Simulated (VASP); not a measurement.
# WSe (F-43m) in VASP: single point with PBE+U

Aim: the single point of WSe with PBE+U.

Program: VASP 6.6.1. These are calculated values, not measurements. Logs are shortened: lines on timing, memory, paths and dates and some standing lists are left out, and cuts for length are marked.

### 1 The cell of the first run

It takes space group F-43m (No. 216, cubic). Conventional cell: a = 6.247 Å, b = 6.247 Å, c = 6.247 Å, α = 90.00°, β = 90.00°, γ = 90.00°. W (site symmetry -43m) has 4 Se at 2.70 Å within 3.6 Å. Se (site symmetry -43m) has 4 W at 2.70 Å within 3.6 Å.

### 2 Single point, PBE+U, collinear spin

Input file INCAR:

```
ALGO = All ; EDIFF = 1E-6
ENCUT = 500 ; GGA = PE
GGA_COMPAT = False ; ISEARCH = 1
ISIF = 2 ; ISMEAR = 0
ISPIN = 2 ; KPAR = 4
LASPH = True ; LCHARG = False
LDAU = True ; LDAUJ = 0 0
LDAUL = 2 -1 ; LDAUPRINT = 1
LDAUTYPE = 2 ; LDAUU = 6.2 0
LMAXMIX = 4 ; LORBIT = 11
LREAL = False ; LWAVE = False
MAGMOM = 0.5 0 ; NBANDS = 21
NELM = 300 ; PREC = Accurate
SIGMA = 0.1
```

Input file KPOINTS:

```
k-points
0
Gamma
  12 12 12
```

Input file POSCAR:

```
WSe
1.0
    0.0000000000      3.1233880268      3.1233880268
    3.1233880268      0.0000000000      3.1233880268
    3.1233880268      3.1233880268      0.0000000000
W Se
1 1
Direct
    0.0000000000      0.0000000000      0.0000000000
    0.2500000000      0.2500000000      0.2500000000
```

Potentials or basis: VASP PAW PBE potentials, release 64 (W_sv, Se).

The run is started by

```
$ cat potpaw_PBE.64/W_sv/POTCAR potpaw_PBE.64/Se/POTCAR > POTCAR
$ mpirun -np 4 vasp_std > vasp.out
```

OUTCAR:

```text
EDIFF = 1E-6
   ENCUT = 500
   GGA = PE
   ISIF = 2
   ISMEAR = 0
   ISPIN = 2
   LASPH = True
   LORBIT = 11
   LREAL = False
   NELM = 300
   PREC = Accurate

 ion  position               nearest neighbor table
   1  0.000  0.000  0.000-   2 2.70   2 2.70   2 2.70   2 2.70
   2  0.250  0.250  0.250-   1 2.70   1 2.70   1 2.70   1 2.70

  LATTYP: Found a face centered cubic cell.
 ALAT       =     6.2467760536

  Lattice vectors:

 A1 = (   0.0000000000,   3.1233880268,   3.1233880268)
 A2 = (   3.1233880268,   0.0000000000,   3.1233880268)
 A3 = (   3.1233880268,   3.1233880268,   0.0000000000)

Analysis of symmetry for initial positions (statically):
=====================================================================
 Subroutine PRICEL returns:
 Original cell was already a primitive cell.

 Routine SETGRP: Setting up the symmetry group for a
 face centered cubic supercell.

 Subroutine GETGRP returns: Found 24 space group operations
 (whereof 24 operations were pure point group operations)
 out of a pool of 48 trial point group operations.

The static configuration has the point symmetry T_d .

Analysis of symmetry for dynamics (positions and initial velocities):
=====================================================================
 Subroutine PRICEL returns:
 Original cell was already a primitive cell.

 Routine SETGRP: Setting up the symmetry group for a
 face centered cubic supercell.

 Subroutine GETGRP returns: Found 24 space group operations
 (whereof 24 operations were pure point group operations)
 out of a pool of 48 trial point group operations.

The dynamic configuration has the point symmetry T_d .

Analysis of structural, dynamic, and magnetic symmetry:
=====================================================================
 Subroutine PRICEL returns:
 Original cell was already a primitive cell.

 Routine SETGRP: Setting up the symmetry group for a
 face centered cubic supercell.

 Subroutine GETGRP returns: Found 24 space group operations
 (whereof 24 operations were pure point group operations)
 out of a pool of 48 trial point group operations.

The overall configuration has the point symmetry T_d .

 Subroutine INISYM returns: Found 24 space group operations
 (whereof 24 operations are pure point group operations),
 and found     1 'primitive' translations

----------------------------------------------------------------------------------------

                                     Primitive cell

  volume of cell :      60.9408

  direct lattice vectors                    reciprocal lattice vectors
     0.000000000  3.123388027  3.123388027    -0.160082576  0.160082576  0.160082576
     3.123388027  0.000000000  3.123388027     0.160082576 -0.160082576  0.160082576
     3.123388027  3.123388027  0.000000000     0.160082576  0.160082576 -0.160082576

  length of vectors
     4.417137708  4.417137708  4.417137708     0.277271154  0.277271154  0.277271154

  position of ions in fractional coordinates (direct lattice)
     0.000000000  0.000000000  0.000000000
     0.250000000  0.250000000  0.250000000

  ion indices of the primitive-cell ions
   primitive index   ion index
                 1           1
                 2           2

----------------------------------------------------------------------------------------

 KPOINTS: k-points

Automatic generation of k-mesh.
 Grid dimensions read from file:
 generate k-points for:   12   12   12

[... 55 lines left out ...]
   ISTART =      0    job   : 0-new  1-cont  2-samecut
   ICHARG =      2    charge: 1-file 2-atom 10-const
   ISPIN  =      2    spin polarized calculation?
   LNONCOLLINEAR =      F non collinear calculations
   LSORBIT =      F    spin-orbit coupling
   LASPH  =      T    aspherical Exc in radial PAW
   ENCUT  =  500.0 eV  36.75 Ry    6.06 a.u.   8.05  8.05  8.05*2*pi/ulx,y,z
   NELM   =    300;   NELMIN=  2; NELMDL= -5     # of ELM steps
   EDIFF  = 0.1E-05   stopping-criterion for ELM
   LREAL  =      F    real-space projection
   EDIFFG = 0.1E-04   stopping-criterion for IOM
   NSW    =      0    number of steps for IOM
   IBRION =     -1    ionic relax: 0-MD 1-quasi-New 2-CG
   NFREE  =      0    steps in history (QN), initial steepest desc. (CG)
   ISIF   =      2    stress and relaxation
   ISYM   =      2    0-nonsym 1-usesym 2-fastsym
   POTIM  = 0.5000    time-step for ionic-motion
   TEBEG  =    0.0;   TEEND  =   0.0 temperature during run
   PSTRESS=    0.0 pullay stress
   NELECT =      20.0000    total number of electrons
   NUPDOWN=      -1.0000    fix difference up-down
   EMIN   =  10.00;   EMAX   =-10.00  energy-range for DOS
   EFERMI =   0.00;   METHOD = LEGACY
   ISMEAR =     0;   SIGMA  =   0.10  broadening in eV -4-tet -1-fermi 0-gaus
   EFERMI_NEDOS =   21; number of points for ismear=-14 and -15
   IALGO  =     58    algorithm
   IMIX   =      4    mixing-type and parameters
     AMIX     =   0.40;   BMIX     =  1.00
     AMIX_MAG =   1.60;   BMIX_MAG =  1.00
  volume/ion in A,a.u.               =      30.47       205.62
  Fermi-wavevector in a.u.,A,eV,Ry     =   1.129230  2.133934 17.349596  1.275159
  Thomas-Fermi vector in A             =   2.265922
   LORBIT       =     11    0 simple, 1 ext, 2 COOP (PROOUT), +10 PAW based schemes
 LDA+U is selected, type is set to LDAUTYPE =  2
   angular momentum for each species LDAUL =     2   -1
   U (eV)           for each species LDAUU =   6.2  0.0
   J (eV)           for each species LDAUJ =   0.0  0.0
   GGA     = PE    functional components
   LHFCALC =     F    Hartree Fock is set to
   AEXX    =    0.0000 exact exchange contribution
   IVDW    =     0    specifies the selected vdW correction
   LEPSILON=     F    determine dielectric tensor
   LRPA    =     F    only Hartree local field effects (RPA)
 spin polarized calculation
 Gauss-broadening in eV      SIGMA  =   0.10
  energy-cutoff  :      500.00
  volume of cell :       60.94
 maximum number of plane-waves:      1572
   NGX = 17   NGY = 17   NGZ = 17

atom =   1  type =  1  l = 2

 onsite density matrix

spin component  1

  0.5950  0.0000 -0.0000  0.0000 -0.0000
  0.0000  0.5950  0.0000  0.0000  0.0000
 -0.0000  0.0000  0.7483  0.0000 -0.0000
  0.0000  0.0000  0.0000  0.5950  0.0000
 -0.0000  0.0000 -0.0000  0.0000  0.7483

spin component  2

  0.0446  0.0000 -0.0000  0.0000  0.0000
  0.0000  0.0446  0.0000  0.0000  0.0000
 -0.0000  0.0000  0.0117  0.0000 -0.0000
  0.0000  0.0000  0.0000  0.0446  0.0000
  0.0000  0.0000 -0.0000  0.0000  0.0117

 occupancies and eigenvectors

  o =  0.0117  v =  0.0000  0.0000  0.0000  0.0000  0.0000  0.0000 -0.0000  0.9942 -0.0000  0.1071      0.0000  0.0000  0.0000  0.0000  0.0000  0.0000  0.0000  0.0000  0.0000  0.0000
  o =  0.0117  v =  0.0000  0.0000  0.0000  0.0000  0.0000  0.0000 -0.0000 -0.1071 -0.0000  0.9942      0.0000  0.0000  0.0000  0.0000  0.0000  0.0000  0.0000  0.0000  0.0000  0.0000
  o =  0.0446  v =  0.0000  0.0000  0.0000  0.0000  0.0000  0.0000 -0.9998  0.0000 -0.0187 -0.0000      0.0000  0.0000  0.0000  0.0000  0.0000  0.0000  0.0000  0.0000  0.0000  0.0000
  o =  0.0446  v =  0.0000  0.0000  0.0000  0.0000  0.0000  1.0000  0.0000  0.0000  0.0000  0.0000      0.0000  0.0000  0.0000  0.0000  0.0000  0.0000  0.0000  0.0000  0.0000  0.0000
  o =  0.0446  v =  0.0000  0.0000  0.0000  0.0000  0.0000  0.0000 -0.0187 -0.0000  0.9998  0.0000      0.0000  0.0000  0.0000  0.0000  0.0000  0.0000  0.0000  0.0000  0.0000  0.0000
  o =  0.5950  v =  0.0000 -0.9287 -0.0000 -0.3709  0.0000  0.0000  0.0000  0.0000  0.0000  0.0000      0.0000  0.0000  0.0000  0.0000  0.0000  0.0000  0.0000  0.0000  0.0000  0.0000
  o =  0.5950  v =  1.0000  0.0000  0.0000  0.0000  0.0000  0.0000  0.0000  0.0000  0.0000  0.0000      0.0000  0.0000  0.0000  0.0000  0.0000  0.0000  0.0000  0.0000  0.0000  0.0000
  o =  0.5950  v =  0.0000  0.3709  0.0000 -0.9287 -0.0000  0.0000  0.0000  0.0000  0.0000  0.0000      0.0000  0.0000  0.0000  0.0000  0.0000  0.0000  0.0000  0.0000  0.0000  0.0000
  o =  0.7483  v =  0.0000 -0.0000  1.0000 -0.0000  0.0011  0.0000  0.0000  0.0000  0.0000  0.0000      0.0000  0.0000  0.0000  0.0000  0.0000  0.0000  0.0000  0.0000  0.0000  0.0000
  o =  0.7483  v =  0.0000  0.0000 -0.0011 -0.0000  1.0000  0.0000  0.0000  0.0000  0.0000  0.0000      0.0000  0.0000  0.0000  0.0000  0.0000  0.0000  0.0000  0.0000  0.0000  0.0000

 number of electron      20.0000000 magnetization       3.9999797

 Free energy of the ion-electron system (eV)
  ---------------------------------------------------
  ext. energy  EPLUGINS =         0.00000000
  ---------------------------------------------------
  free energy    TOTEN  =        -8.94844158 eV

  energy without entropy =       -8.94220336  energy(sigma->0) =       -8.94532247

 E-fermi :   3.9683     XC(G=0):  -8.9038

 val. band max:        3.9681094567   @ k =  -0.4167   0.2500   0.0000
 cond. band min:       4.0037321525   @ k =   0.4167   0.3333   0.0833
 fundamental gap:      0.0356226957
 Fermi energy:         3.9683311716

 spin component 1

 k-point     1 :       0.0000    0.0000    0.0000
  band No.  band energies     occupation
      1     -70.8034      1.00000
      2     -35.2922      1.00000
      3     -35.2922      1.00000
      4     -35.2922      1.00000
      5     -10.2330      1.00000
      6      -0.9191      1.00000
[... 1145 lines left out ...]
     20      15.8645      0.00000
     21      17.5099      0.00000

 [... further k-points ...]
[... 5 lines left out ...]
  --------------------------------------------------------------------------------------
  -------------------------------------------------------------------------------------
  Total       -0.6447034     -0.6447034     -0.6447034     -0.0000000     -0.0000000      0.0000000
  in kB      -16.9497271    -16.9497271    -16.9497271     -0.0000000     -0.0000000      0.0000000
  external PRESSURE =     -16.9497271 kB  Pullay stress =       0.0000000 kB

 VOLUME and BASIS-vectors are now :
 -----------------------------------------------------------------------------
  energy-cutoff  :      500.00
  volume of cell :       60.94
      direct lattice vectors                 reciprocal lattice vectors
     0.000000000  3.123388027  3.123388027    -0.160082576  0.160082576  0.160082576
     3.123388027  0.000000000  3.123388027     0.160082576 -0.160082576  0.160082576
     3.123388027  3.123388027  0.000000000     0.160082576  0.160082576 -0.160082576

 POSITION                                       TOTAL-FORCE (eV/Angst)
 -----------------------------------------------------------------------------------
      0.00000      0.00000      0.00000        -0.000000     -0.000000     -0.000000
      1.56169      1.56169      1.56169         0.000000      0.000000      0.000000
 -----------------------------------------------------------------------------------
    total drift:                               -0.000000     -0.000000     -0.000000

  FREE ENERGIE OF THE ION-ELECTRON SYSTEM (eV)
  ---------------------------------------------------
  free  energy   TOTEN  =        -8.9484415800 eV

  energy  without entropy=       -8.9422008549  energy(sigma->0) =       -8.94532122

 total charge

# of ion       s       p       d       tot
------------------------------------------
    1        2.288   6.094   3.398  11.780
    2        1.453   2.341   0.045   3.839
--------------------------------------------------
tot          3.741   8.434   3.444  15.619

 magnetization (x)

# of ion       s       p       d       tot
------------------------------------------
    1        0.108   0.042   3.092   3.241
    2        0.009  -0.251   0.041  -0.201
--------------------------------------------------
tot          0.117  -0.209   3.132   3.040
```

It took 90 s on 4 MPI ranks of Intel Xeon Platinum 8259CL at 2.50GHz (Skylake/Cascade Lake), shared host; peak memory 0.42 GiB.

Results:

| Property | Result |
| --- | --- |
| Free energy | -8.9484 eV |
| Pressure | -1.7 GPa |
| Band gap on the k mesh | zero (filled and empty bands overlap) |
| Net moment | 4.00 μB per cell |
| Site moments | W +3.24; Se -0.20 μB |
| Valence electrons inside the program's atomic spheres | W 11.78; Se 3.84 |

Levels at points of the mesh, in eV from the Fermi level:
Spin up:
```tsv
k point	band 9	band 10	band 11	band 12	band 13	band 14	band 15	band 16
(0.00, 0.00, 0.00)	-2.68	-2.68	-1.33	2.01	2.01	2.01	5.15	5.15
(0.50, 0.00, 0.00)	-2.34	-2.34	-1.63	0.43	0.43	1.22	5.59	6.37
(0.50, 0.50, 0.00)	-2.44	-2.31	-2.27	-0.81	-0.81	3.31	3.95	7.08
```
Spin down:
```csv
k point,band 6,band 7,band 8,band 9,band 10,band 11
"(0.00, 0.00, 0.00)",-3.60,-3.60,-3.60,0.15,2.97,2.97
"(0.50, 0.00, 0.00)",-5.14,-3.52,-3.52,1.88,3.05,3.05
"(0.50, 0.50, 0.00)",-5.24,-3.57,-3.57,0.81,1.69,3.74
```

Eigenvalues of the final occupation matrices:
| site | spin | trace | eigenvalues |
| --- | --- | --- | --- |
| site 1 d | 1 | 3.28 | 0.59 0.59 0.59 0.75 0.75 |
| site 1 d | 2 | 0.16 | 0.01 0.01 0.04 0.04 0.04 |

Caveat: spin-orbit coupling is left out, which moves the levels of the heavy elements.

The gap in the log of VASP goes by the Fermi energy; the results here count the filled bands.